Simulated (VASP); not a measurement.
Runs of VASP 6.6.1 on HCl. The structure is that of space group I4/mmm (No. 139), or close to it. The cells are those of the table. 

| task | potentials or basis | cell | k mesh | cutoff (eV) | gap on the mesh (eV) | pressure (GPa) | relaxed volume (Å³/atom) |
| --- | --- | --- | --- | --- | --- | --- | --- |
| relaxation of shape and atoms at fixed volume | VASP PAW PBE potentials, release 64 (H, Cl) | relaxed from a = 5.364, b = 4.095, c = 4.095 Å, angles 81.8, 49.1, 49.1°, 2 atoms | 8 × 8 × 8 | 600 | (b) | 0.0 | (a) |
| single point | VASP PAW PBE potentials, release 64 (H, Cl) | a = 3.992, b = 3.201, c = 3.201 Å, angles 77.2, 51.4, 51.4°, 2 atoms | 12 × 12 × 12 | 520 | 0.81 | 9.7 | - |
| relaxation of cell and atoms | VASP PAW PBE potentials, release 64 (H_h, Cl) | relaxed from a = 5.299, b = 4.049, c = 4.048 Å, angles 81.8, 49.1, 49.1°, 2 atoms | 8 × 8 × 8 | 1230 | 2.95 | 0.0 | 21.67 |
| single point | VASP PAW PBE potentials, release 64 (H, Cl) | a = 5.381, b = 4.103, c = 4.102 Å, angles 82.0, 49.0, 49.0°, 2 atoms | 8 × 8 × 8 | 520 | 2.96 | -0.2 | - |
| single point | VASP PAW PBE potentials, release 64 (H, Cl) | a = 5.275, b = 4.033, c = 4.033 Å, angles 81.7, 49.2, 49.2°, 2 atoms | 8 × 8 × 8 | 520 | 2.92 | -0.1 | - |
| relaxation of shape and atoms at fixed volume | VASP PAW PBE potentials, release 64 (H, Cl) | relaxed from a = 5.293, b = 4.041, c = 4.040 Å, angles 81.8, 49.1, 49.1°, 2 atoms | 8 × 8 × 8 | 600 | 2.94 | 0.0 | 21.33 |

Alike in all rows: level PBEsol; no spin polarisation; smearing gaussian 0.01 eV.

Task: Estimate the missing entries.

Result: (a) 22.20; (b) 2.97.

Caveats: the PAW data sets were made with another functional, which shifts forces and pressure a little; the cell stands under pressure (at least some runs).

A k mesh can miss the band edges.

Wall time of the runs with 2 atoms in the input: PBEsol single point (3 runs), 14 to 29 s each; PBEsol cell relaxation (3 runs), 47 s to 5.5 min each. They ran on one MPI rank of Intel Xeon 6975P-C (Granite Rapids) or Intel Xeon 8481C. Launch command: `mpirun -np 1 vasp_std > vasp.out`. The times give a sense of scale, and aren't a controlled comparison. The hosts were shared with other jobs.
